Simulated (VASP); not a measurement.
Nb: relaxation of cell and atoms with RPBE

Nb:

```xyz
1
Lattice="-1.6588 1.6588 1.6588 1.6588 -1.6588 1.6588 1.6588 1.6588 -1.6588" Properties=species:S:1:pos:R:3 pbc="T T T"
Nb    0.0000    0.0000    0.0000
```

* Program: VASP 6.6.1
* Task: relaxation of cell and atoms
* Functional: RPBE
* Potentials or basis: VASP PAW PBE potentials, release 64 (Nb_sv)
* Cutoff: 500 eV
* k mesh: 14 × 14 × 14
* Occupations: gaussian, width 0.1 eV
* Spin: no spin polarisation
* Dipole correction: no
* Further INCAR settings: ALGO = Normal; EDIFF = 1e-07; IBRION = 2; EDIFFG = -0.002; NSW = 100; ISIF = 3

The relaxed volume is 18.45 Å³/atom, the relaxed cell is a = 2.883 Å, b = 2.883 Å, c = 2.883 Å, α = 109.47°, β = 109.47°, γ = 109.47° and the space group after relaxing (to 0.1 Å) is Im-3m (No. 229). The energy gained by relaxing is 1.0 meV/atom and the ionic steps are 3. The pressure after relaxing is 0.0 GPa and the band gap on the k mesh is zero (an odd number of electrons rules out a gap without spin polarisation).

The path:
| step | energy change (eV) | largest force (eV/Å) | pressure (GPa) | volume (Å³) |
| --- | --- | --- | --- | --- |
| 1 | 0.0000 | 0.0000 | 1.67 | 18.26 |
| 2 | 0.0018 | 0.0000 | -2.69 | 18.77 |
| 3 | -0.0010 | 0.0000 | 0.00 | 18.45 |

Final structure:
```
Nb
1.0
    -1.66451    1.66451    1.66451
     1.66451   -1.66451    1.66451
     1.66451    1.66451   -1.66451
Nb
1
Direct
  0.00000 0.00000 0.00000
```

Levels at points of the mesh, in eV from the Fermi level:
```
           k point  band 2  band 3  band 4  band 5  band 6  band 7  band 8  band 9  band 10
(0.00, 0.00, 0.00)  -29.78  -29.78  -29.78   -5.90    0.37    0.37    0.37    3.20     3.20
(0.50, 0.00, 0.00)  -31.04  -30.18  -29.79   -3.62   -1.59    2.15    3.22    3.88     6.16
(0.50, 0.50, 0.50)  -30.64  -30.64  -30.64   -3.59   -3.59    5.42    5.42    5.42     8.88
```

Wall time 34 s on 1 thread of Intel Xeon 8481C, on a shared host, peak memory 0.16 GiB.

Caveat: the PAW data sets were made with another functional, which shifts forces and pressure a little.
